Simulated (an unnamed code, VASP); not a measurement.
One calculation of LiMgOF, two programs

```xyz
16
Lattice="2.8525 0.0000 0.0000 0.0000 2.8525 0.0000 0.0000 0.0000 16.1464" Properties=species:S:1:pos:R:3 pbc="T T T"
Li    0.0000    0.0000    0.0000
Li    1.4263    1.4263    1.9172
Li    0.0000    0.0000    3.8345
Li    1.4263    1.4263    5.7517
F     1.4263    1.4263    0.0000
F     0.0000    0.0000    1.9172
F     1.4263    1.4263    3.8345
F     0.0000    0.0000    5.7517
Mg    0.0000    0.0000    7.6689
Mg    1.4263    1.4263    9.7883
Mg    0.0000    0.0000   11.9076
Mg    1.4263    1.4263   14.0270
O     1.4263    1.4263    7.6689
O     0.0000    0.0000    9.7883
O     1.4263    1.4263   11.9076
O     0.0000    0.0000   14.0270
```

Alike in both runs: task relaxation of the atoms; functional LDA; k mesh 8 × 8 × 2; occupations gaussian, width 0.05 eV; no spin polarisation.

```csv
,VASP,unnamed code
version,VASP 6.6.1,unnamed code
potentials or method,"VASP PAW LDA potentials, release 64 (Li_sv, F, Mg, O)","scalar-relativistic, plane waves, PAW"
plane-wave cutoff (eV),650,420
valence electrons in the cell,72,104
```

VASP gave:

```
gap on the k mesh at the Fermi level, each at its own relaxed structure (eV) : 5.85
```

Task: What did the unnamed code give for the same quantities?

Result: gap on the k mesh at the Fermi level, each at its own relaxed structure (eV): 5.84.

LDA's correlation is that of Perdew and Zunger in VASP and of Perdew and Wang (1992) in the unnamed code. VASP's potentials hold 72 valence electrons a cell and the unnamed code's 104, so a difference there can come from the potentials and not from the codes. The unnamed code's warnings: stress scf threshold loose.

How long it took:

- unnamed code: 57 s of wall time on 4 threads of an Intel Xeon at 2.7 GHz, started by `dft run input.yaml --threads 4 --pin off --max-ram 8192MiB --backend cpu --events-out ev --progress --plain --runs-dir out`.

Each time is that of a single run on a shared host, so it is rough. The unnamed code's time covers its whole relaxation, of 6 steps. The unnamed code was a development build. These times show the scale of the cost.
